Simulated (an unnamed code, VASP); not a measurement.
Two plane-wave programs on Cl

```
Cl
1.0
     3.14500   -2.25000    0.00000
     3.14500    2.25000    0.00000
     0.00000    0.00000    8.21000
Cl
4
Direct
  0.88444 0.11556 0.10552
  0.61556 0.38444 0.60552
  0.11556 0.88444 0.89448
  0.38444 0.61556 0.39448
```

Alike in both runs: functional PBE; dispersion D3(BJ); k mesh 8 × 8 × 4; occupations gaussian, width 0.02 eV; no spin polarisation.

The unnamed code relaxed the structure, and its values are those at the end. VASP's run is a single point on that final structure, the one shown.

|  | VASP | unnamed code |
| --- | --- | --- |
| version | VASP 6.6.1 | unnamed code |
| potentials or method | VASP PAW PBE potentials, release 64 (Cl) | scalar-relativistic, plane waves, PAW |
| plane-wave cutoff (eV) | 520 | 420 |
| valence electrons in the cell | 28 | 28 |

VASP gave:

```
gap on the k mesh at the Fermi level (eV) : 2.46
least direct gap on the mesh (eV)         : 2.46
pressure (GPa)                            : -0.8
rms of the force components (eV/Å)        : 0.104
```

Question: Estimate the unnamed code's values.

Answer: gap on the k mesh at the Fermi level (eV): 2.41; least direct gap on the mesh (eV): 2.41; pressure (GPa): -0.4; rms of the force components (eV/Å): 0.000.

The unnamed code's warnings: stress scf threshold loose.

Time and hardware:

|  | unnamed code | VASP |
| --- | --- | --- |
| wall time | 31 s | not given |
| run on | 1 thread | 1 core |
| processor | Arm Neoverse V1 | Intel Xeon 8259CL |
| launch command | `dft run input.yaml --threads 1 --pin off --max-ram 2560MiB --backend cpu --events-out ev --progress --plain --runs-dir out` | `mpirun -np 1 vasp_std > vasp.out` |

Each run was timed once on a host shared with other jobs, which can slow it. The unnamed code's time covers its whole relaxation, of 5 steps. The unnamed code was a development build.
